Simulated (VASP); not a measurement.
**Ga4P3N: single point with HSE06**

Ga4P3N:

```
CELL_PARAMETERS angstrom
3.69415 0.00000 0.00000
0.00000 7.43097 0.00000
0.00000 0.00000 5.16434
ATOMIC_POSITIONS crystal
N 0.00000 0.00000 0.00529
Ga 0.50000 0.00000 0.80618
Ga 0.00000 0.78193 0.22816
Ga 0.50000 0.50000 0.72943
Ga 0.00000 0.21807 0.22816
P 0.50000 0.76698 0.50126
P 0.00000 0.50000 0.00027
P 0.50000 0.23302 0.50126
```

| Quantity | Value |
| --- | --- |
| Program | VASP 6.6.1 |
| Task | single point |
| Functional | HSE06 |
| Potentials or basis | VASP PAW PBE potentials, release 64 (N, Ga_d, P) |
| Cutoff | 520 eV |
| k mesh | 4 × 2 × 4 |
| Occupations | fermi-dirac, width 0.02 eV |
| Spin | no spin polarisation |
| Dipole correction | no |
| Grid for exact exchange (PRECFOCK) | Fast |
| Further INCAR settings | ALGO = Normal; EDIFF = 1e-06; NBANDS = 46 |
| Share of exact exchange | 0.25 |
| Screening parameter | 0.2079 1/Å |

```json
{"Pressure": "0.5 GPa", "Largest force": "0.035 eV/Å", "Band gap on the k mesh": "0.71 eV (least direct gap 0.79 eV)"}
```

Forces on the atoms (eV/Å):
```
N    0.000  0.000  0.029
Ga   0.000  0.000  0.012
Ga   0.000  0.017 -0.031
Ga   0.000  0.000  0.002
Ga   0.000 -0.017 -0.031
P    0.000 -0.021  0.007
P    0.000  0.000  0.005
P    0.000  0.021  0.007
```

Stress tensor (GPa, compression positive):
```
0.63 0.00 0.00
0.00 0.75 0.00
0.00 0.00 0.02
```

Levels at points of the mesh, in eV from the valence-band top:
| k point | band 33 | band 34 | band 35 | band 36 | band 37 | band 38 | band 39 | band 40 |
| --- | --- | --- | --- | --- | --- | --- | --- | --- |
| (0.00, 0.00, 0.00) | -1.11 | -0.66 | -0.49 | -0.08 | 0.71 | 2.65 | 2.99 | 4.49 |
| (0.50, 0.00, 0.00) | -3.18 | -3.14 | -2.03 | -1.20 | 1.97 | 2.19 | 2.67 | 2.98 |
| (0.00, 0.50, 0.00) | -2.19 | -1.45 | -0.91 | 0.00 | 1.82 | 3.18 | 3.90 | 3.96 |
| (0.50, 0.50, 0.00) | -3.16 | -3.11 | -2.91 | -2.60 | 3.28 | 3.35 | 3.45 | 3.78 |
| (0.00, 0.00, 0.50) | -1.58 | -1.28 | -1.25 | -0.98 | 1.60 | 3.14 | 3.22 | 3.48 |
| (0.50, 0.00, 0.50) | -2.26 | -1.67 | -1.62 | -1.08 | 1.73 | 3.21 | 5.07 | 5.24 |
| (0.00, 0.50, 0.50) | -1.42 | -1.37 | -1.30 | -1.23 | 2.36 | 3.76 | 3.77 | 4.43 |
| (0.50, 0.50, 0.50) | -2.83 | -2.70 | -2.37 | -2.07 | 3.78 | 3.90 | 4.28 | 4.31 |

Wall time 54 min on 4 MPI ranks on Intel(R) Xeon(R) Platinum 8488C (Sapphire Rapids) (shared host), peak memory 0.47 GiB a rank.

Caveat: the k points lie up to 0.43 Å⁻¹ apart; the PAW data sets were made with another functional, which shifts forces and pressure a little. A k mesh can miss the band edges.
